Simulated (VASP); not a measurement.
The system is C.

```xyz
1
Lattice="-1.4062 1.4062 1.4062 1.4062 -1.4062 1.4062 1.4062 1.4062 -1.4062" Properties=species:S:1:pos:R:3 pbc="T T T"
C     0.0000    0.0000    0.0000
```

| Property | Result |
| --- | --- |
| Program | VASP 6.6.1 |
| Task | relaxation of cell and atoms |
| Functional | revPBE |
| Potentials or basis | VASP PAW PBE potentials, release 64 (C) |
| Cutoff | 600 eV |
| k mesh | 16 × 16 × 16 |
| Occupations | fermi-dirac, width 0.03 eV |
| Spin | no spin polarisation |

At the start: pressure -29.8 GPa; volume 11.12 Å³/atom.

Problem. Where does the relaxation end?

Solution. Over 19 steps the energy falls by 602.9 meV/atom and the volume is 6.74 Å³/atom (-39.4 %); space group Im-3m (No. 229, to 0.1 Å) before and after.

The path:
| step | energy change (eV) | largest force (eV/Å) | pressure (GPa) | volume (Å³) |
| --- | --- | --- | --- | --- |
| 1 | 0.0000 | 0.0000 | -29.75 | 11.12 |
| 2 | -0.5008 | 0.0000 | -20.34 | 8.12 |
| 3 | -0.6010 | 0.0000 | -3.66 | 6.90 |
| 4 | -0.6028 | 0.0000 | 1.21 | 6.69 |
| 5 | -0.6029 | 0.0000 | -0.72 | 6.77 |
| 6 | -0.6029 | 0.0000 | -0.70 | 6.77 |
| 7 | -0.6029 | 0.0000 | -0.66 | 6.77 |
| 8 | -0.6029 | 0.0000 | -0.66 | 6.77 |
| 9 | -0.6029 | 0.0000 | -0.66 | 6.77 |
| 10 | -0.6029 | 0.0000 | -0.66 | 6.77 |
| 11 | -0.6029 | 0.0000 | -0.66 | 6.77 |
| 12 | -0.6029 | 0.0000 | -0.65 | 6.77 |
| 13 | -0.6029 | 0.0000 | -0.63 | 6.77 |
| 14 | -0.6029 | 0.0000 | -0.60 | 6.76 |
| 15 | -0.6029 | 0.0000 | -0.54 | 6.76 |
| 16 | -0.6029 | 0.0000 | -0.42 | 6.76 |
| 17 | -0.6029 | 0.0000 | -0.17 | 6.75 |
| 18 | -0.6029 | 0.0000 | 0.34 | 6.73 |
| 19 | -0.6029 | 0.0000 | -0.01 | 6.74 |

Final structure:
```
C
1.0
    -1.19000    1.19000    1.19000
     1.19000   -1.19000    1.19000
     1.19000    1.19000   -1.19000
C
1
Direct
  0.00000 0.00000 0.00000
```

Caveat: the volume moved by over 15 % at a fixed basis, so the end points are rough; the PAW data sets were made with another functional, which shifts forces and pressure a little.

The revPBE cell relaxation behind this took 51 s on one MPI rank of Intel Xeon 8481C. Launch command: `mpirun -np 1 vasp_std > vasp.out`. The host was shared with other jobs.
